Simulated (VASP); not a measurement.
## Zr12H (a cell with a defect): single point with PBEsol

Zr12H (a cell with a defect):

```
Zr H
1.0
     6.46000    0.00000    0.00000
    -4.84500    8.39179    0.00000
     0.00000    0.00000    5.14539
Zr H
12 1
Direct
  0.00232 0.00220 0.99779
  0.16495 0.22174 0.49841
  0.00078 0.33203 0.00052
  0.16048 0.54863 0.50030
  0.99463 0.66320 0.00723
  0.15911 0.89294 0.49746
  0.50449 0.00486 0.00480
  0.66766 0.22418 0.50273
  0.49984 0.33251 0.00469
  0.66392 0.55322 0.50686
  0.50313 0.66353 0.00726
  0.67751 0.89335 0.49820
  0.33469 0.77764 0.91826
```

- Program: VASP 6.6.1
- Task: single point
- Functional: PBEsol
- Potentials or basis: VASP PAW PBE potentials, release 64 (Zr_sv, H)
- Cutoff: 520 eV
- k mesh: 4 × 3 × 4
- Occupations: fermi-dirac, width 0.1 eV
- Spin: no spin polarisation
- Dipole correction: no
- Further INCAR settings: ALGO = Normal; EDIFF = 1e-06; NBANDS = 84

```json
{"Pressure": "-1.6 GPa", "Largest force": "0.394 eV/Å", "Band gap on the k mesh": "zero (an odd number of electrons rules out a gap without spin polarisation)"}
```

Forces in eV/Å, atoms in the order of the input:
```
Zr   0.001  0.005  0.006
Zr  -0.001 -0.005 -0.007
Zr   0.000  0.000  0.018
Zr   0.000 -0.002  0.021
Zr   0.021  0.012  0.067
Zr  -0.009 -0.003  0.001
Zr  -0.004 -0.018  0.053
Zr   0.003 -0.007  0.036
Zr   0.001  0.003  0.046
Zr   0.000  0.006  0.066
Zr  -0.005  0.001  0.077
Zr   0.004 -0.002  0.012
H   -0.013  0.010 -0.394
```

Stress tensor (GPa, compression positive):
```
-1.95 -0.08  0.03
-0.08 -1.83 -0.05
 0.03 -0.05 -1.09
```

Levels at points of the mesh, in eV from the Fermi level:
```tsv
k point	band 69	band 70	band 71	band 72	band 73	band 74	band 75	band 76
(0.00, 0.00, 0.00)	-0.42	-0.26	0.14	0.34	0.39	0.55	0.76	0.77
(0.50, 0.00, 0.00)	-0.81	-0.70	-0.61	-0.55	0.08	0.24	0.35	0.51
(0.00, 0.00, 0.50)	-0.72	-0.69	-0.22	0.00	0.15	0.25	0.31	0.32
(0.50, 0.00, 0.50)	-0.75	-0.73	-0.68	-0.57	-0.23	-0.05	-0.04	-0.02
```

It took 16 min on 1 thread of Oxide Virtual Turin-like Processor, on a shared host, peak memory 0.56 GiB.

Caveat: the PAW data sets were made with another functional, which shifts forces and pressure a little.
